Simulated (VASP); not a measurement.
A run of VASP 6.6.1 is set up as follows.

The input INCAR:

```
SYSTEM = MgAl2Cl2
PREC = Accurate
ENCUT = 840
EDIFF = 1E-7
ISMEAR = -1
SIGMA = 0.0429
LREAL = .FALSE.
LASPH = .TRUE.
NELM = 120
ALGO = Normal
ISIF = 3
LWAVE = .FALSE.
LCHARG = .FALSE.
GGA = PE
IBRION = 2
NSW = 60
EDIFFG = -0.01
GGA_COMPAT = .FALSE.
NELMIN = 4
```

Contents of KPOINTS:

```
regular mesh
0
G
  5 5 3
  0 0 0
```

POSCAR

```
MgAl2Cl2
1.0
    4.0207810000      0.0000000000      0.0000000000
   -2.0103910000      3.4821020000      0.0000000000
    0.0000000000      0.0000000000      6.9259360000
Al Cl Mg
2 2 1
Direct
    0.3333300000      0.6666700000      0.3773000000
    0.6666700000      0.3333300000      0.6227000000
    0.3333300000      0.6666700000      0.7346000000
    0.6666700000      0.3333300000      0.2654000000
    0.0000000000      0.0000000000      0.0000000000
```

Potentials or basis: VASP PAW PBE potentials, release 64 (Al, Cl, Mg_sv).

Command:

```bash
$ cat potpaw_PBE.64/Al/POTCAR potpaw_PBE.64/Cl/POTCAR potpaw_PBE.64/Mg_sv/POTCAR > POTCAR
$ mpirun -np 1 vasp_std > vasp.out
```

(1) Predict the relaxed cell.

(2) Predict the relaxed volume.

Results:

(1) a = 3.646 Å, b = 3.646 Å, c = 10.344 Å, α = 90.00°, β = 90.00°, γ = 120.00°.

(2) 23.81 Å³/atom.

Caveat: the k points lie up to 0.40 Å⁻¹ apart in the final cell, too coarse for converged energies and pressures of a metal; the volume moved by over 15 % at a fixed basis, so the end points are rough.

The PBE cell relaxation behind this (5 atoms in its input) took 16 min on one MPI rank of Intel Xeon 6975P-C (Granite Rapids). The host was shared with other jobs, which can slow a run.
